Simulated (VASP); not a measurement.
Zn2HS2, 10 atoms in the cell. The cell holds a wire or tube with vacuum around it, 10 atoms: a = 23.100 Å, b = 9.300 Å, c = 3.886 Å, α = 90.00°, β = 90.00°, γ = 90.00°. 

| Item | Value |
| --- | --- |
| Program | VASP 6.6.1 |
| Task | single point |
| Functional | PBE |
| Potentials or basis | VASP PAW PBE potentials, release 64 (Zn, S, H) |
| Cutoff | 520 eV |
| k mesh | 1 × 1 × 14 |
| Occupations | gaussian, width 0.05 eV |
| Spin | no spin polarisation |
| Dipole correction | no |
| Further INCAR settings | ALGO = Normal; EDIFF = 1e-07; NBANDS = 48 |

Potentials or basis: VASP PAW PBE potentials, release 64 (Zn, S, H).

The run is started by

```bash
$ cat potpaw_PBE.64/Zn/POTCAR potpaw_PBE.64/S/POTCAR potpaw_PBE.64/H/POTCAR > POTCAR
$ mpirun -np 1 vasp_std > vasp.out
```

Hardware: 1 thread of AMD EPYC 7R13 Processor (Zen 3), with other jobs on the host.

Q: How long does it take, and how much memory?

A: Wall time 13 min on 1 thread of AMD EPYC 7R13 Processor (Zen 3), with other jobs on the host, peak memory 0.9 GiB. Counts: scf iterations 27, k points 8.
